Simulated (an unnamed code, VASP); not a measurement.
This is a calculation of SrO for VASP 6.6.1.

File POSCAR:

```
SrO
1.0
    0.0000000000      2.5663000000      2.5663000000
    2.5663000000      0.0000000000      2.5663000000
    2.5663000000      2.5663000000      0.0000000000
Sr O
1 1
Direct
    0.5000000000      0.5000000000      0.5000000000
    0.0000000000      0.0000000000      0.0000000000
```

The input INCAR.step1:

```
SYSTEM = SrO
PREC = Accurate
ENCUT = 600
EDIFF = 1E-5
ISMEAR = -1
SIGMA = 0.05
LREAL = .False.
LASPH = .True.
NELM = 120
ALGO = Normal
LWAVE = .True.
LCHARG = .False.
GGA = PE
NBANDS = 15
GGA_COMPAT = .False.
IBRION = 2
ISIF = 3
EDIFFG = -0.005
NELMIN = 4
NSW = 100
```

File INCAR.step2:

```
SYSTEM = SrO
PREC = Accurate
ENCUT = 600
EDIFF = 1E-7
ISMEAR = -1
SIGMA = 0.05
LREAL = .False.
LASPH = .True.
NELM = 120
ALGO = Normal
ISIF = 3
LWAVE = .False.
LCHARG = .False.
GGA = PE
LHFCALC = .True.
AEXX = 0.25
PRECFOCK = Normal
IBRION = 2
NSW = 60
EDIFFG = -0.01
ISTART = 1
GGA_COMPAT = .False.
NELMIN = 4
```

File KPOINTS:

```
Automatic mesh
0
Gamma
  5 5 5
  0 0 0
```

Potentials or basis: VASP PAW PBE potentials, release 64 (Sr_sv, O).

Run with:

```sh
$ cat potpaw_PBE.64/Sr_sv/POTCAR potpaw_PBE.64/O/POTCAR > POTCAR
$ cp INCAR.step1 INCAR
$ mpirun -np 1 vasp_std > vasp.out
$ cp INCAR.step2 INCAR
$ mpirun -np 1 vasp_std > vasp.out
```

Translate it to the unnamed code. Potentials there: unnamed-code PAW.

As run (the cutoff follows the program's own potentials):

The input input.yaml:

```yaml
crystal:
  lattice:
    - [0.0, 2.5663, 2.5663]
    - [2.5663, 0.0, 2.5663]
    - [2.5663, 2.5663, 0.0]
  atoms:
    - { symbol: Sr, position: [0.5, 0.5, 0.5] }
    - { symbol: O, position: [0.0, 0.0, 0.0] }
hamiltonian:
  xc: pbe0
  pseudopotentials: { kind: paw }
kpoints:
  mp_grid: { grid: [5, 5, 5] }
scf:
  occupations: { method: fermi_dirac, width: 0.05 }
output:
  forces: true
  stress: true
relax:
  f_tol: 0.01
  max_steps: 40
  cell: { stress_tol: 0.05 }
```

Potentials or basis: unnamed-code PAW.

Run with:

```console
$ dft run input.yaml --threads 2 --pin off --max-ram 5632MiB --backend cpu --events-out ev --progress --plain --runs-dir out
```

Both were run:

|  | VASP | unnamed code | unnamed code less VASP |
| --- | --- | --- | --- |
| gap on the k mesh at the Fermi level, each at its own relaxed structure (eV) | 5.69 | 5.72 | +0.033 |
| relaxed volume (Å³/atom) | 17.17 | 17.10 | -0.074 |
| relaxed length of the cell vector where the two differ most in proportion (Å) | 3.648 | 3.643 | -0.0052 |

The k mesh is coarse, so the values compare programs but aren't converged. Noted on the unnamed code's run: odd divisions of the mesh miss points on the zone boundary, where band edges often lie, so the gap on the mesh can be too wide; the plane-wave basis is chosen anew once the cell has moved, so the energies of steps on either side of that aren't comparable.

Time and hardware:

- unnamed code: 20 s of wall time on 2 threads of an Arm Neoverse V1, started by `dft run input.yaml --threads 2 --pin off --max-ram 5632MiB --backend cpu --events-out ev --progress --plain --runs-dir out`.

Each time is that of a single run on a shared host, so it is rough. The unnamed code's time covers its whole relaxation, of 4 steps. The unnamed code was a development build. These times show the scale of the cost.
